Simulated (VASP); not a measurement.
Runs of VASP 6.6.1 on PbS. It takes space group F-43m (No. 216, cubic). Conventional cell: a = 6.602 Å, b = 6.602 Å, c = 6.602 Å, α = 90.00°, β = 90.00°, γ = 90.00°. Within 3.8 Å of Pb (site symmetry -43m) lie 4 S at 2.86 Å. Within 3.8 Å of S (site symmetry -43m) lie 4 Pb at 2.86 Å. 

```tsv
level	k mesh	cutoff (eV)	gap on the mesh (eV)	pressure (GPa)
PBE	4 × 4 × 4	500	0.80	0.7
PBE	2 × 2 × 2	500	1.30	-0.3
PBEsol	4 × 4 × 4	500	0.71	-1.1
r2SCAN	4 × 4 × 4	550	(a)	(b)
PBE	8 × 8 × 8	500	0.80	0.7
```

Alike in all rows: task single point; potentials or basis VASP PAW PBE potentials, release 64 (Pb_d, S); no spin polarisation; cell as given; smearing gaussian 0.01 eV.

Q: Fill in the values left out.

A: (a) 0.95; (b) 0.0.

Caveats: some runs use coarse meshes; the structure was generated, so it needn't be the stable form of PbS; spin-orbit coupling is left out, which moves the levels of the heavy elements; the PAW data sets were made with another functional, which shifts forces and pressure a little (at least some runs).

A k mesh can miss the band edges, and the runs leave out spin-orbit coupling on Pb.

Wall-clock times with 2 atoms in the input: PBEsol single point, 10 s; PBE single point (3 runs), 6.9 to 27 s each; r2SCAN single point, 33 s. They ran on one MPI rank of Intel Xeon Platinum 8375C (Ice Lake). The times give a sense of scale, and aren't a controlled comparison. The hosts were shared, so the times are rough.
